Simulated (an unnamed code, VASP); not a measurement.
Two plane-wave programs on Rb2Si3

```
Rb Si
1.0
     1.96231    1.13294   11.63960
    -1.96231    1.13294   11.63960
     0.00000   -2.26588   11.63960
Rb Si
2 3
Direct
  0.41199 0.41199 0.41199
  0.58801 0.58801 0.58801
  0.00000 0.00000 0.00000
  0.17535 0.17535 0.17535
  0.82465 0.82465 0.82465
```

Alike in both runs: functional PBE; k mesh 6 × 6 × 6; occupations gaussian, width 0.1 eV; no spin polarisation.

The unnamed code relaxed the structure, and its values are those at the end. VASP's run is a single point on that final structure, the one shown.

|  | VASP | unnamed code |
| --- | --- | --- |
| version | VASP 6.6.1 | unnamed code |
| potentials or method | VASP PAW PBE potentials, release 64 (Rb_sv, Si) | scalar-relativistic, plane waves, PAW |
| plane-wave cutoff (eV) | 520 | 420 |
| valence electrons in the cell | 30 | 30 |

VASP gave:

```
gap on the k mesh at the Fermi level (eV) : none
pressure (GPa)                            : 0.1
rms of the force components (eV/Å)        : 0.003
```

**Question.** Which values does the unnamed code return?

**Answer.** gap on the k mesh at the Fermi level (eV): none; pressure (GPa): 0.1; rms of the force components (eV/Å): 0.001.

A gap of «none» marks a metal or a gap that the smearing closes. With one functional, cell and mesh, what is left measures potentials, basis and numerics.

Time and hardware:

|  | unnamed code | VASP |
| --- | --- | --- |
| wall time | 76 s | not given |
| run on | 1 thread | 1 core |
| processor | Arm Neoverse V1 | Intel Xeon 8259CL |
| launch command | `dft run input.yaml --threads 1 --pin off --max-ram 2560MiB --backend cpu --events-out ev --progress --plain --runs-dir out` | `mpirun -np 1 vasp_std > vasp.out` |

Each time is that of a single run on a host shared with other jobs, which can slow it. The unnamed code's time covers its whole relaxation, of 13 steps. The unnamed code was a development build. These times show the scale of the cost.
